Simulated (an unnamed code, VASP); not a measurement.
## One calculation of KMgF3, two programs

```xyz
5
Lattice="3.9859 0.0000 0.0000 0.0000 3.9859 0.0000 0.0000 0.0000 3.9859" Properties=species:S:1:pos:R:3 pbc="T T T"
K     1.9929    1.9929    1.9929
Mg    0.0000    0.0000    0.0000
F     0.0000    0.0000    1.9929
F     0.0000    1.9929    0.0000
F     1.9929    0.0000    0.0000
```

Alike in both runs: task relaxation of cell and atoms; functional r2SCAN; k mesh 7 × 7 × 7; occupations fermi-dirac, width 0.05 eV; no spin polarisation.

```csv
,VASP,unnamed code
version,VASP 6.6.1,unnamed code
potentials or method,"VASP PAW PBE potentials, release 64 (K_sv, Mg, F)",unnamed-code PAW
plane-wave cutoff (eV),600,500
valence electrons in the cell,32,40
```

The unnamed code gave:

| Property | Result |
| --- | --- |
| gap on the k mesh at the Fermi level, each at its own relaxed structure (eV) | 8.33 |
| relaxed volume (Å³/atom) | 12.62 |
| relaxed length of the cell vector where the two differ most in proportion (Å) | 3.981 |

Task: What did VASP give for the same quantities?

Result: gap on the k mesh at the Fermi level, each at its own relaxed structure (eV): 8.38; relaxed volume (Å³/atom): 12.52; relaxed length of the cell vector where the two differ most in proportion (Å): 3.970.

VASP's potentials were made for PBE, not for r2SCAN. VASP's potentials hold 32 valence electrons a cell and the unnamed code's 40, so a difference there can come from the potentials and not from the codes.

Noted on the unnamed code's run: odd divisions of the mesh miss points on the zone boundary, where band edges often lie, so the gap on the mesh can be too wide; the plane-wave basis is chosen anew once the cell has moved, so the energies of steps on either side of that aren't comparable.

Run times:

- unnamed code: 7.9 s of wall time on 2 threads of an Arm Neoverse V2, started by `dft run input.yaml --threads 2 --pin off --max-ram 5632MiB --backend cpu --events-out ev --progress --plain --runs-dir out`.

Each time is that of a single run on a shared host, so it is rough. The unnamed code's time covers its whole relaxation, of 4 steps. The unnamed code was a development build.
